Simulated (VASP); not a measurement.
Wanted: the native input for a VASP 6.6.1 run.

- Task: single point
- Functional: PBEsol
- Potentials or basis: VASP PAW PBE potentials, release 64 (Co)
- Cutoff: 520 eV
- k mesh: 9 × 9 × 13
- Occupations: fermi-dirac, width 0.1 eV
- Spin: no spin polarisation
- Dipole correction: no
- Further INCAR settings: ALGO = Normal; EDIFF = 1e-07; NBANDS = 20

The structure of Co lies in POSCAR:

```
Co
1.0
    3.8548903590      0.0000000000      0.0000000000
   -1.9274451795      3.3384329797      0.0000000000
    0.0000000000      0.0000000000      2.3611187515
Co
3
Direct
    0.0000000000      1.0000000000      0.0000000000
    0.3333333333      0.6666666667      0.5000000000
    0.6666666667      0.3333333333      0.5000000000
```

This isn't the form of Co at room conditions, which is hcp.

One way to write it, as run:

INCAR

```
SYSTEM = Co
PREC = Accurate
ENCUT = 520
EDIFF = 1E-7
ISMEAR = -1
SIGMA = 0.1
LREAL = .False.
LASPH = .True.
NELM = 100
ALGO = Normal
ISIF = 2
LWAVE = .False.
LCHARG = .False.
GGA = PS
NBANDS = 20
```

KPOINTS

```
regular mesh
0
Gamma
  9 9 13
  0 0 0
```

Potentials or basis: VASP PAW PBE potentials, release 64 (Co).

Run with:

```console
$ cat potpaw_PBE.64/Co/POTCAR > POTCAR
$ mpirun -np 1 vasp_std > vasp.out
```

Results of the run:

```json
{
 "Pressure": "-1.0 GPa",
 "Band gap on the k mesh": "zero (an odd number of electrons rules out a gap without spin polarisation)"
}
```

Caveat: the PAW data sets were made with another functional, which shifts forces and pressure a little; the run has no spin polarisation.

Wall time 34 s on 1 thread of Intel(R) Xeon(R) 6975P-C (Granite Rapids), with other jobs on the host, peak memory 0.17 GiB.
